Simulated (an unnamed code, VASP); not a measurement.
## Two plane-wave programs on Ti4O5

```
Ti O
1.0
    -3.10838    3.10838    2.11308
     3.10838   -3.10838    2.11308
     3.10838    3.10838   -2.11308
Ti O
4 5
Cartesian
  1.3388 3.7739 0.0000
  2.4429 1.3388 0.0000
  0.6655 1.7695 2.1131
  1.7695 -0.6655 2.1131
  -1.1964 2.5370 2.1131
  0.5714 1.9120 0.0000
  2.5370 1.1964 2.1131
  4.3047 0.5714 0.0000
  0.0000 0.0000 2.1131
```

Change from the starting cell: strain -0.050 along x and y, +0.025 along z, atoms carried along.

Alike in both runs: task single point; functional PBEsol; k mesh 12 × 12 × 12; occupations gaussian, width 0.15 eV; no spin polarisation.

|  | VASP | unnamed code |
| --- | --- | --- |
| version | VASP 6.6.1 | unnamed code |
| potentials or method | VASP PAW PBE potentials, release 64 (Ti_sv, O) | scalar-relativistic, plane waves, PAW |
| plane-wave cutoff (eV) | 520 | 420 |
| valence electrons in the cell | 78 | 78 |

|  | VASP | unnamed code | unnamed code less VASP |
| --- | --- | --- | --- |
| gap on the k mesh at the Fermi level (eV) | none | none | - |
| pressure (GPa) | 28.2 | 27.2 | -0.96 |
| traceless stress, the component that is largest in VASP (GPa) | -30.73 | -30.26 | +0.476 |
| rms of the force components (eV/Å) | 0.486 | 0.472 | -0.0139 |

VASP's potentials were made for PBE, not for PBEsol. Atom by atom the forces differ by 0.014 eV/Å (rms over components). A gap of «none» marks a metal or a gap that the smearing closes.

How long it took:

- unnamed code: 22 s of wall time on 2 threads of an Arm Neoverse V2, started by `dft run input.yaml --threads 2 --pin off --max-ram 5120MiB --backend cpu --events-out ev --progress --plain --runs-dir out`.

Each time is that of a single run on a shared host, so it is rough. A run may also have computed things that aren't shown. The unnamed code was a development build. These times show the scale of the cost.
